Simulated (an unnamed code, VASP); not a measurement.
Two plane-wave programs on PbF2

```
Pb F
1.0
     0.00000    3.00036    3.00036
     3.00036    0.00000    3.00036
     3.00036    3.00036    0.00000
Pb F
1 2
Cartesian
  0.0000 0.0000 0.0000
  1.5002 1.5002 1.5502
  4.5005 4.5005 4.5005
```

Alike in both runs: task single point; functional PBE; k mesh 10 × 10 × 10; occupations gaussian, width 0.05 eV; no spin polarisation.

|  | VASP | unnamed code |
| --- | --- | --- |
| version | VASP 6.6.1 | unnamed code |
| potentials or method | VASP PAW PBE potentials, release 64 (Pb_d, F) | scalar-relativistic, plane waves, PAW |
| plane-wave cutoff (eV) | 520 | 420 |
| valence electrons in the cell | 28 | 28 |

```tsv
	VASP	unnamed code	unnamed code less VASP
gap on the k mesh at the Fermi level (eV)	4.38	4.39	+0.006
least direct gap on the mesh (eV)	4.55	4.56	+0.002
pressure (GPa)	-0.2	0.0	+0.21
traceless stress, the component that is largest in VASP (GPa)	-0.32	-0.31	+0.006
rms of the force components (eV/Å)	0.048	0.047	-0.0004
```

Atom by atom the forces differ by 0.001 eV/Å (rms over components).

Spin-orbit coupling is off throughout.

How long it took:

|  | VASP | unnamed code |
| --- | --- | --- |
| wall time | not given | 1.3 s |
| run on | 1 core | 4 threads |
| processor | Intel Xeon 8259CL | AMD EPYC 9R45 (Zen 5) |
| launch command | `mpirun -np 1 vasp_std > vasp.out` | `dft run input.yaml --threads 4 --pin off --max-ram 7168MiB --backend cpu --events-out ev --progress --plain --runs-dir out` |

Each run was timed once on a shared host, so it is rough. A time includes anything else that the run computed. The unnamed code was a development build.
